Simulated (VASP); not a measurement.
# Yb (Im-3m) in VASP: a series of runs, part 2 of 2

VASP 6.6.1. Earlier steps stand in the parts before.

**3. Single point, r2SCAN (36.60 Å³/atom)**

This run uses another cell than the first one, of 36.60 Å³/atom.

POSCAR

```
Yb
1.0
   -2.0916445576      2.0916445576      2.0916445576
    2.0916445576     -2.0916445576      2.0916445576
    2.0916445576      2.0916445576     -2.0916445576
Yb
1
Direct
    0.0000000000      0.0000000000      0.0000000000
```

INCAR.step1

```
  PREC = Accurate
  ENCUT = 520
  ISMEAR = -1
  SIGMA = 0.1
  LREAL = False
  LASPH = True
  NELM = 100
  NBANDS = 18
  GGA = PE
  ALGO = Normal
  EDIFF = 1E-4
  LWAVE = True
  LCHARG = False
```

INCAR.step2

```
  PREC = Accurate
  ENCUT = 520
  EDIFF = 1E-6
  ISMEAR = -1
  SIGMA = 0.1
  LREAL = False
  LASPH = True
  NELM = 100
  ALGO = Normal
  ISIF = 2
  LWAVE = False
  LCHARG = True
  METAGGA = R2SCAN
  LMIXTAU = True
  LELF = True
  LVHAR = True
  NBANDS = 18
  ISTART = 1
```

KPOINTS

```
regular mesh
0
Gamma
  12 12 12
```

Potentials or basis: VASP PAW PBE potentials, release 64 (Yb).

Launch:

```
cat potpaw_PBE.64/Yb/POTCAR > POTCAR
cp INCAR.step1 INCAR
mpirun -np 1 vasp_std > vasp.out
cp INCAR.step2 INCAR
mpirun -np 1 vasp_std > vasp.out
```

OUTCAR:

```text
PREC = Accurate
   ENCUT = 520
   EDIFF = 1E-6
   ISMEAR = -1
   LREAL = False
   LASPH = True
   NELM = 100
   ISIF = 2
   METAGGA = R2SCAN
   ISTART = 1

 ion  position               nearest neighbor table
   1  0.000  0.000  0.000-

  LATTYP: Found a body centered cubic cell.
 ALAT       =     4.1832891152

  Lattice vectors:

 A1 = (  -2.0916445576,   2.0916445576,   2.0916445576)
 A2 = (   2.0916445576,  -2.0916445576,   2.0916445576)
 A3 = (   2.0916445576,   2.0916445576,  -2.0916445576)

Analysis of symmetry for initial positions (statically):
=====================================================================
 Subroutine PRICEL returns:
 Original cell was already a primitive cell.

 Routine SETGRP: Setting up the symmetry group for a
 body centered cubic supercell.

 Subroutine GETGRP returns: Found 48 space group operations
 (whereof 48 operations were pure point group operations)
 out of a pool of 48 trial point group operations.

The static configuration has the point symmetry O_h .
[... 152 lines left out ...]
  ext. energy  EPLUGINS =         0.00000000
  ---------------------------------------------------
  free energy    TOTEN  =       -35.57508377 eV

  energy without entropy =      -35.48497891  energy(sigma->0) =      -35.53003134

 E-fermi :   1.4776     XC(G=0): -10.0468

 val. band max:        1.4449071982   @ k =   0.2500   0.2500   0.1667
 cond. band min:       1.4879997383   @ k =  -0.4167  -0.4167   0.1667
 fundamental gap:      0.0430925401
 Fermi energy:         1.4775835702

 k-point     1 :       0.0000    0.0000    0.0000
  band No.  band energies     occupation
      1     -51.9852      2.00000
      2     -23.5392      2.00000
      3     -23.5392      2.00000
      4     -23.5391      2.00000
      5      -3.8444      2.00000
      6       0.9261      1.99198
[... 481 lines left out ...]
      5       0.1824      2.00000
      6       0.9131      1.99295
[... 10 lines left out ...]
     17       8.8205      0.00000
     18       9.3579      0.00000

 [... further k-points ...]

------------------------ aborting loop because EDIFF is reached ----------------------------------------

  FORCE on cell =-STRESS in cart. coord.  units (eV):
  Direction    XX          YY          ZZ          XY          YZ          ZX
  --------------------------------------------------------------------------------------
  -------------------------------------------------------------------------------------
  Total       -0.3871653     -0.3871653     -0.3871653      0.0000000      0.0000000      0.0000000
  in kB      -16.9466317    -16.9466317    -16.9466317      0.0000000      0.0000000      0.0000000
  external PRESSURE =     -16.9466317 kB  Pullay stress =       0.0000000 kB

 VOLUME and BASIS-vectors are now :
 -----------------------------------------------------------------------------
  energy-cutoff  :      520.00
  volume of cell :       36.60
      direct lattice vectors                 reciprocal lattice vectors
    -2.091644558  2.091644558  2.091644558     0.000000000  0.239046351  0.239046351
     2.091644558 -2.091644558  2.091644558     0.239046351  0.000000000  0.239046351
     2.091644558  2.091644558 -2.091644558     0.239046351  0.239046351  0.000000000

 POSITION                                       TOTAL-FORCE (eV/Angst)
 -----------------------------------------------------------------------------------
      0.00000      0.00000      0.00000        -0.000000     -0.000000     -0.000000
 -----------------------------------------------------------------------------------
    total drift:                               -0.000000     -0.000000     -0.000000

  FREE ENERGIE OF THE ION-ELECTRON SYSTEM (eV)
  ---------------------------------------------------
  free  energy   TOTEN  =       -35.5750837703 eV

  energy  without entropy=      -35.4849789142  energy(sigma->0) =      -35.53003134
```

Wall time 3.5 min (1 thread of Intel Xeon 6975P-C (Granite Rapids), shared host); peak memory 0.2 GiB.

Results:

```
Free energy            : -35.5751 eV
Pressure               : -1.7 GPa
Band gap on the k mesh : zero (bands 12 and 13 overlap by 0.79 eV)
```

Caveat: the PAW data sets were made with another functional, which shifts forces and pressure a little; spin-orbit coupling is left out, which moves the levels of the heavy elements. Spin polarisation is off, so any magnetic state and its effect on volume and gap are missing.

**4. Single point, r2SCAN (37.96 Å³/atom)**

This run uses another cell than the first one, of 37.96 Å³/atom.

POSCAR

```
Yb
1.0
   -2.1171549322      2.1171549322      2.1171549322
    2.1171549322     -2.1171549322      2.1171549322
    2.1171549322      2.1171549322     -2.1171549322
Yb
1
Direct
    0.0000000000      0.0000000000      0.0000000000
```

INCAR.step1

```
SYSTEM = Yb
  ALGO = Normal
  EDIFF = 1E-4
  ENCUT = 520
  GGA = PE
  ISMEAR = -1
  LASPH = .True.
  LCHARG = .False.
  LREAL = .False.
  LWAVE = .True.
  NBANDS = 18
  NELM = 100
  PREC = Accurate
  SIGMA = 0.1
```

INCAR.step2

```
SYSTEM = Yb
  ALGO = Normal
  EDIFF = 1E-6
  ENCUT = 520
  ISIF = 2
  ISMEAR = -1
  ISTART = 1
  LASPH = .True.
  LCHARG = .False.
  LMIXTAU = .True.
  LREAL = .False.
  LWAVE = .False.
  METAGGA = R2SCAN
  NBANDS = 18
  NELM = 100
  PREC = Accurate
  SIGMA = 0.1
```

KPOINTS

```
k-points
0
Gamma
  12 12 12
  0 0 0
```

Potentials or basis: VASP PAW PBE potentials, release 64 (Yb).

Launch:

```
cat potpaw_PBE.64/Yb/POTCAR > POTCAR
cp INCAR.step1 INCAR
mpirun -np 1 vasp_std > vasp.out
cp INCAR.step2 INCAR
mpirun -np 1 vasp_std > vasp.out
```

OUTCAR:

```text
SYSTEM = Yb
   EDIFF = 1E-6
   ENCUT = 520
   ISIF = 2
   ISMEAR = -1
   ISTART = 1
   LASPH = .True.
   LREAL = .False.
   METAGGA = R2SCAN
   NELM = 100
   PREC = Accurate

 ion  position               nearest neighbor table
   1  0.000  0.000  0.000-

  LATTYP: Found a body centered cubic cell.
 ALAT       =     4.2343098644

  Lattice vectors:

 A1 = (  -2.1171549322,   2.1171549322,   2.1171549322)
 A2 = (   2.1171549322,  -2.1171549322,   2.1171549322)
[... 681 lines left out ...]
     17       8.4350      0.00000
     18       9.0283      0.00000

 [... further k-points ...]

------------------------ aborting loop because EDIFF is reached ----------------------------------------

  FORCE on cell =-STRESS in cart. coord.  units (eV):
  Direction    XX          YY          ZZ          XY          YZ          ZX
  --------------------------------------------------------------------------------------
  -------------------------------------------------------------------------------------
  Total       -0.4910438     -0.4910438     -0.4910438     -0.0000000     -0.0000000      0.0000000
  in kB      -20.7258775    -20.7258775    -20.7258775     -0.0000000     -0.0000000      0.0000000
  external PRESSURE =     -20.7258775 kB  Pullay stress =       0.0000000 kB

 VOLUME and BASIS-vectors are now :
 -----------------------------------------------------------------------------
  energy-cutoff  :      520.00
  volume of cell :       37.96
      direct lattice vectors                 reciprocal lattice vectors
    -2.117154932  2.117154932  2.117154932     0.000000000  0.236165994  0.236165994
     2.117154932 -2.117154932  2.117154932     0.236165994  0.000000000  0.236165994
     2.117154932  2.117154932 -2.117154932     0.236165994  0.236165994  0.000000000

 POSITION                                       TOTAL-FORCE (eV/Angst)
 -----------------------------------------------------------------------------------
      0.00000      0.00000      0.00000         0.000000      0.000000      0.000000
 -----------------------------------------------------------------------------------
    total drift:                               -0.000000     -0.000000      0.000000

  FREE ENERGIE OF THE ION-ELECTRON SYSTEM (eV)
  ---------------------------------------------------
  free  energy   TOTEN  =       -35.5594187452 eV

  energy  without entropy=      -35.4657600722  energy(sigma->0) =      -35.51258941
```

Run time: 2.9 min. Hardware: 1 thread of Intel Xeon 6975P-C (Granite Rapids), shared host; peak memory 0.21 GiB.

Results:

```yaml
Free_energy: -35.5594 eV
Pressure: -2.1 GPa
Band_gap_on_the_k_mesh: zero (bands 12 and 13 overlap by 0.78 eV)
```

Caveat: the PAW data sets were made with another functional, which shifts forces and pressure a little; spin-orbit coupling is left out, which moves the levels of the heavy elements.

**5. The runs side by side**

```csv
cell,gap on the mesh (eV),pressure (GPa)
"a = 3.578 Å, angles 109.5°, 1 atom",none,-0.6
"a = 3.623 Å, angles 109.5°, 1 atom",none,-1.7
"a = 3.667 Å, angles 109.5°, 1 atom",none,-2.1
```

Alike in all rows: task single point; level r2SCAN; potentials or basis VASP PAW PBE potentials, release 64 (Yb); no spin polarisation; k mesh 12 × 12 × 12; cutoff (eV) 520; smearing fermi-dirac 0.1 eV.

Caveats: the PAW data sets were made with another functional, which shifts forces and pressure a little; spin-orbit coupling is left out, which moves the levels of the heavy elements.

Total energies depend on the potentials used, so only differences within one code and one set of settings carry meaning.

The gap in the log of VASP goes by the Fermi energy; the results here count the filled bands.